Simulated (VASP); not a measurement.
# Al2Co (Fd-3m) in VASP: relaxation of cell and atoms with PBE

Aim: the relaxation of cell and atoms of Al2Co with PBE.

Everything below comes from runs of VASP 6.6.1. Logs are shortened: lines on timing, memory, paths and dates and some standing lists are left out, and cuts for length are marked.

## Step 1: The cell of the first run

Symmetry: Fd-3m, No. 227, cubic system. The conventional cell has a = 6.865 Å, b = 6.865 Å, c = 6.865 Å, α = 90.00°, β = 90.00°, γ = 90.00°. Al (site symmetry -3m) has 6 Al at 2.43 Å and 6 Co at 2.85 Å within 3.2 Å. Co (site symmetry -43m) has 12 Al at 2.85 Å and 4 Co at 2.97 Å within 3.8 Å.

## Step 2: Relaxation of cell and atoms, PBE

INCAR reads:

```
SYSTEM = Al2Co
PREC = Accurate
ENCUT = 690
EDIFF = 1E-7
ISMEAR = 0
SIGMA = 0.1
LREAL = .False.
LASPH = .True.
NELM = 120
ALGO = Normal
ISIF = 3
LWAVE = .False.
LCHARG = .False.
GGA = PE
IBRION = 2
NSW = 90
EDIFFG = -0.04
GGA_COMPAT = .False.
NELMIN = 4
```

KPOINTS reads:

```
Automatic mesh
0
Gamma
  4 4 4
  0 0 0
```

POSCAR reads:

```
Al2Co
1.0
    0.0000000000      3.4327171253      3.4327171253
    3.4327171253      0.0000000000      3.4327171253
    3.4327171253      3.4327171253      0.0000000000
Al Co
4 2
Direct
    0.6250000000      0.6250000000      0.6250000000
    0.1250000000      0.6250000000      0.6250000000
    0.6250000000      0.6250000000      0.1250000000
    0.6250000000      0.1250000000      0.6250000000
    0.0000000000      0.0000000000      0.0000000000
    0.2500000000      0.2500000000      0.2500000000
```

Potentials or basis: VASP PAW PBE potentials, release 64 (Al, Co_sv).

Launch:

```bash
$ cat potpaw_PBE.64/Al/POTCAR potpaw_PBE.64/Co_sv/POTCAR > POTCAR
$ mpirun -np 1 vasp_std > vasp.out
```

OUTCAR:

```text
SYSTEM = Al2Co
   PREC = Accurate
   ENCUT = 690
   EDIFF = 1E-7
   ISMEAR = 0
   LREAL = .False.
   LASPH = .True.
   NELM = 120
   ISIF = 3
   GGA = PE
   IBRION = 2
   NSW = 90
   EDIFFG = -0.04
   NELMIN = 4

 ion  position               nearest neighbor table
   1  0.625  0.625  0.625-   2 2.43   3 2.43   4 2.43   3 2.43   4 2.43   2 2.43   6 2.85   5 2.85
                             6 2.85   5 2.85   6 2.85   5 2.85
   2  0.125  0.625  0.625-   1 2.43   3 2.43   4 2.43   1 2.43   3 2.43   4 2.43   6 2.85   5 2.85
                             5 2.85   6 2.85   5 2.85   6 2.85
   3  0.625  0.625  0.125-   1 2.43   1 2.43   2 2.43   4 2.43   4 2.43   2 2.43   6 2.85   5 2.85
                             6 2.85   5 2.85   6 2.85   5 2.85
   4  0.625  0.125  0.625-   1 2.43   3 2.43   1 2.43   2 2.43   3 2.43   2 2.43   6 2.85   5 2.85
                             6 2.85   5 2.85   6 2.85   5 2.85
   5  0.000  0.000  0.000-   1 2.85   1 2.85   1 2.85   2 2.85   3 2.85   4 2.85   4 2.85   2 2.85
                             4 2.85   3 2.85   2 2.85   3 2.85
   6  0.250  0.250  0.250-   2 2.85   3 2.85   4 2.85   1 2.85   1 2.85   1 2.85   2 2.85   2 2.85
                             3 2.85   4 2.85   3 2.85   4 2.85

  LATTYP: Found a face centered cubic cell.
 ALAT       =     6.8654342506

  Lattice vectors:

 A1 = (   0.0000000000,   3.4327171253,   3.4327171253)
 A2 = (   3.4327171253,   0.0000000000,   3.4327171253)
 A3 = (   3.4327171253,   3.4327171253,   0.0000000000)

Analysis of symmetry for initial positions (statically):
=====================================================================
 Subroutine PRICEL returns:
 Original cell was already a primitive cell.

 Routine SETGRP: Setting up the symmetry group for a
 face centered cubic supercell.

 Subroutine GETGRP returns: Found 48 space group operations
 (whereof 24 operations were pure point group operations)
 out of a pool of 48 trial point group operations.

The static configuration has the point symmetry T_d .
 The point group associated with its full space group is O_h .

Analysis of symmetry for dynamics (positions and initial velocities):
=====================================================================
 Subroutine PRICEL returns:
 Original cell was already a primitive cell.

 Routine SETGRP: Setting up the symmetry group for a
 face centered cubic supercell.

 Subroutine GETGRP returns: Found 48 space group operations
 (whereof 24 operations were pure point group operations)
 out of a pool of 48 trial point group operations.

The dynamic configuration has the point symmetry T_d .
 The point group associated with its full space group is O_h .

 Subroutine INISYM returns: Found 48 space group operations
 (whereof 24 operations are pure point group operations),
 and found     1 'primitive' translations

----------------------------------------------------------------------------------------

                                     Primitive cell

  volume of cell :      80.8992

  direct lattice vectors                    reciprocal lattice vectors
     0.000000000  3.432717125  3.432717125    -0.145657210  0.145657210  0.145657210
     3.432717125  0.000000000  3.432717125     0.145657210 -0.145657210  0.145657210
     3.432717125  3.432717125  0.000000000     0.145657210  0.145657210 -0.145657210

  length of vectors
     4.854595114  4.854595114  4.854595114     0.252285689  0.252285689  0.252285689

  position of ions in fractional coordinates (direct lattice)
     0.625000000  0.625000000  0.625000000
     0.125000000  0.625000000  0.625000000
     0.625000000  0.625000000  0.125000000
     0.625000000  0.125000000  0.625000000
     0.000000000  0.000000000  0.000000000
     0.250000000  0.250000000  0.250000000

  ion indices of the primitive-cell ions
   primitive index   ion index
                 1           1
                 2           2
                 3           3
                 4           4
                 5           5
                 6           6

----------------------------------------------------------------------------------------

 KPOINTS: Automatic mesh

Automatic generation of k-mesh.
 Grid dimensions read from file:
 generate k-points for:    4    4    4

 Generating k-lattice:

  Cartesian coordinates                     Fractional coordinates (reciprocal lattice)
    -0.036414303  0.036414303  0.036414303     0.250000000  0.000000000  0.000000000
     0.036414303 -0.036414303  0.036414303     0.000000000  0.250000000  0.000000000
     0.036414303  0.036414303 -0.036414303     0.000000000  0.000000000  0.250000000

  Length of vectors
     0.063071422  0.063071422  0.063071422

  Shift w.r.t. Gamma in fractional coordinates (k-lattice)
     0.000000000  0.000000000  0.000000000

 Subroutine IBZKPT returns following result:
 ===========================================

 Found      8 irreducible k-points:

 Following reciprocal coordinates:
            Coordinates               Weight
  0.000000  0.000000  0.000000      1.000000
  0.250000  0.000000  0.000000      8.000000
  0.500000  0.000000  0.000000      4.000000
  0.250000  0.250000  0.000000      6.000000
  0.500000  0.250000  0.000000     24.000000
 -0.250000  0.250000  0.000000     12.000000
  0.500000  0.500000  0.000000      3.000000
 -0.250000  0.500000  0.250000      6.000000
   k-points           NKPTS =      8   k-points in BZ     NKDIM =      8   number of bands    NBANDS=     27
   number of dos      NEDOS =    301   number of ions     NIONS =      6
   total plane-waves  NPLWV =  74088
   dimension x,y,z NGX =    42 NGY =   42 NGZ =   42
   dimension x,y,z NGXF=    84 NGYF=   84 NGZF=   84
   ions per type =               4   2
   NGX,Y,Z   is equivalent  to a cutoff of  14.38, 14.38, 14.38 a.u.
   NGXF,Y,Z  is equivalent  to a cutoff of  28.77, 28.77, 28.77 a.u.
 SYSTEM =  Al2Co
   PREC   = accura    normal or accurate (medium, high low for compatibility)
   ISTART =      0    job   : 0-new  1-cont  2-samecut
   ICHARG =      2    charge: 1-file 2-atom 10-const
   ISPIN  =      1    spin polarized calculation?
   LNONCOLLINEAR =      F non collinear calculations
   LSORBIT =      F    spin-orbit coupling
   LASPH  =      T    aspherical Exc in radial PAW
   ENCUT  =  690.0 eV  50.71 Ry    7.12 a.u.  10.40 10.40 10.40*2*pi/ulx,y,z
   NELM   =    120;   NELMIN=  4; NELMDL= -5     # of ELM steps
   EDIFF  = 0.1E-06   stopping-criterion for ELM
   LREAL  =      F    real-space projection
   EDIFFG = -.4E-01   stopping-criterion for IOM
   NSW    =     90    number of steps for IOM
   IBRION =      2    ionic relax: 0-MD 1-quasi-New 2-CG
   NFREE  =      1    steps in history (QN), initial steepest desc. (CG)
   ISIF   =      3    stress and relaxation
   ISYM   =      2    0-nonsym 1-usesym 2-fastsym
   POTIM  = 0.5000    time-step for ionic-motion
   TEBEG  =    0.0;   TEEND  =   0.0 temperature during run
   PSTRESS=    0.0 pullay stress
   NELECT =      46.0000    total number of electrons
   NUPDOWN=      -1.0000    fix difference up-down
   EMIN   =  10.00;   EMAX   =-10.00  energy-range for DOS
   EFERMI =   0.00;   METHOD = LEGACY
   ISMEAR =     0;   SIGMA  =   0.10  broadening in eV -4-tet -1-fermi 0-gaus
   EFERMI_NEDOS =   21; number of points for ismear=-14 and -15
   IALGO  =     38    algorithm
   IMIX   =      4    mixing-type and parameters
     AMIX     =   0.40;   BMIX     =  1.00
     AMIX_MAG =   1.60;   BMIX_MAG =  1.00
  volume/ion in A,a.u.               =      13.48        90.99
  Fermi-wavevector in a.u.,A,eV,Ry     =   1.356270  2.562978 25.027479  1.839468
  Thomas-Fermi vector in A             =   2.483287
   LORBIT       =      0    0 simple, 1 ext, 2 COOP (PROOUT), +10 PAW based schemes
   GGA     = PE    functional components
   LHFCALC =     F    Hartree Fock is set to
   AEXX    =    0.0000 exact exchange contribution
   IVDW    =     0    specifies the selected vdW correction
   LEPSILON=     F    determine dielectric tensor
   LRPA    =     F    only Hartree local field effects (RPA)
 conjugate gradient relaxation of ions
 non-spin polarized calculation
 Gauss-broadening in eV      SIGMA  =   0.10
  energy-cutoff  :      690.00
  volume of cell :       80.90
 maximum number of plane-waves:      3383
 NGX is ok and might be reduce to    42
   NGX = 21   NGY = 21   NGZ = 21

--------------------------------------- Ionic step        1  -------------------------------------------

 number of electron      46.0000015 magnetization

 Free energy of the ion-electron system (eV)
  ---------------------------------------------------
  ext. energy  EPLUGINS =         0.00000000
  ---------------------------------------------------
  free energy    TOTEN  =       -27.46916018 eV

  energy without entropy =      -27.44742122  energy(sigma->0) =      -27.45829070

------------------------ aborting loop because EDIFF is reached ----------------------------------------

  FORCE on cell =-STRESS in cart. coord.  units (eV):
  Direction    XX          YY          ZZ          XY          YZ          ZX
  --------------------------------------------------------------------------------------
  -------------------------------------------------------------------------------------
  Total        2.0646433      2.0646433      2.0646433      0.0000000      0.0000000      0.0000000
  in kB       40.8894778     40.8894778     40.8894778      0.0000000      0.0000000      0.0000000
  external PRESSURE =      40.8894778 kB  Pullay stress =       0.0000000 kB
[... 65 lines left out ...]
  energy  without entropy=      -27.4702310372  energy(sigma->0) =      -27.48140550

--------------------------------------- Ionic step        3  -------------------------------------------

 number of electron      45.9999976 magnetization

 Free energy of the ion-electron system (eV)
  ---------------------------------------------------
  ext. energy  EPLUGINS =         0.00000000
  ---------------------------------------------------
  free energy    TOTEN  =       -27.50175761 eV

  energy without entropy =      -27.47965271  energy(sigma->0) =      -27.49070516

 E-fermi :   9.3155     XC(G=0): -11.3124

 val. band max:        9.2341600537   @ k =  -0.2500   0.5000   0.2500
 cond. band min:       9.3768315207   @ k =   0.2500   0.0000   0.0000
 fundamental gap:      0.1426714669
 Fermi energy:         9.3154597816

 k-point     1 :       0.0000    0.0000    0.0000
  band No.  band energies     occupation
      1     -85.0674      2.00000
      2     -85.0649      2.00000
      3     -48.3697      2.00000
      4     -48.3697      2.00000
      5     -48.3697      2.00000
      6     -48.3585      2.00000
[... 262 lines left out ...]
  FREE ENERGIE OF THE ION-ELECTRON SYSTEM (eV)
  ---------------------------------------------------
  free  energy   TOTEN  =       -27.5017576050 eV

  energy  without entropy=      -27.4796527093  energy(sigma->0) =      -27.49070516

 reached required accuracy - stopping structural energy minimisation
```

Wall time 62 s (1 thread of AMD EPYC 9R45 (Zen 5), shared host); peak memory 0.24 GiB.

Results:

```yaml
Free_energy: -27.5018 eV
Relaxed_volume: 13.92 Å³/atom
Relaxed_cell: a = 4.907 Å, b = 4.907 Å, c = 4.907 Å, α = 60.00°, β = 60.00°, γ = 60.00°
Space_group_after_relaxing_to_0.1_Å: Fd-3m (No. 227)
Energy_gained_by_relaxing: 5.4 meV/atom
Ionic_steps: 3
Pressure_after_relaxing: 0.0 GPa
Band_gap_on_the_k_mesh: zero (bands 23 and 24 overlap by 0.79 eV)
```

The path:
| step | energy change (eV) | largest force (eV/Å) | pressure (GPa) | volume (Å³) |
| --- | --- | --- | --- | --- |
| 1 | 0.0000 | 0.0000 | 4.09 | 80.90 |
| 2 | -0.0234 | 0.0000 | -1.99 | 85.00 |
| 3 | -0.0326 | 0.0000 | 0.03 | 83.53 |

Final structure:
```yaml
crystal:
  lattice:
    - [0.00000, 3.46957, 3.46957]
    - [3.46957, 0.00000, 3.46957]
    - [3.46957, 3.46957, 0.00000]
  atoms:
    - { symbol: Al, position: [0.62500, 0.62500, 0.62500] }
    - { symbol: Al, position: [0.12500, 0.62500, 0.62500] }
    - { symbol: Al, position: [0.62500, 0.62500, 0.12500] }
    - { symbol: Al, position: [0.62500, 0.12500, 0.62500] }
    - { symbol: Co, position: [0.00000, 0.00000, 0.00000] }
    - { symbol: Co, position: [0.25000, 0.25000, 0.25000] }
```

Caveat: the k points lie up to 0.39 Å⁻¹ apart in the final cell, too coarse for converged energies and pressures of a metal; the run has no spin polarisation. Spin polarisation is off, so any magnetic state and its effect on volume and gap are missing.

The gap in the log of VASP goes by the Fermi energy; the results here count the filled bands.